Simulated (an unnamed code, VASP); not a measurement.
# Two plane-wave programs on NaSnI3

```
Na Sn I
1.0
     5.95348    0.00000    0.00000
     0.00000    6.20154    0.00000
     0.00000    0.00000    6.20154
Na Sn I
1 1 3
Direct
  0.00000 0.00000 0.00000
  0.50000 0.50000 0.50000
  0.50000 0.50000 0.00000
  0.50000 0.00000 0.50000
  0.00000 0.50000 0.50000
```

Change from the starting cell: uniaxial_x strain -4.0%.

Alike in both runs: task single point; functional r2SCAN; k mesh 4 × 4 × 4; occupations fermi-dirac, width 0.02 eV; no spin polarisation.

|  | VASP | unnamed code |
| --- | --- | --- |
| version | VASP 6.6.1 | unnamed code |
| potentials or method | VASP PAW PBE potentials, release 64 (Na_pv, Sn_d, I) | plane waves, PAW |
| plane-wave cutoff (eV) | 520 | 500 |
| valence electrons in the cell | 42 | 74 |

|  | VASP | unnamed code | unnamed code less VASP |
| --- | --- | --- | --- |
| pressure (GPa) | 0.8 | 0.8 | +0.02 |
| traceless stress, the component that is largest in VASP (GPa) | 1.26 | 1.26 | +0.001 |

VASP's potentials were made for PBE, not for r2SCAN. VASP's potentials hold 42 valence electrons a cell and the unnamed code's 74, so a difference there can come from the potentials and not from the codes.

Spin-orbit coupling is off throughout.

Time and hardware:

|  | VASP | unnamed code |
| --- | --- | --- |
| wall time | not given | 20 s |
| run on | 1 core | 4 threads |
| processor | virtual AMD Turin | Intel Xeon at 2.5 GHz (Skylake/Cascade Lake) |
| launch command | `mpirun -np 1 vasp_std > vasp.out` | `dft run input.yaml --threads 4 --pin off --max-ram 4608MiB --backend cpu --events-out ev --progress --plain --runs-dir out` |

Each time is that of a single run on a shared host, so it is rough. A time includes anything else that the run computed. The unnamed code was a development build.
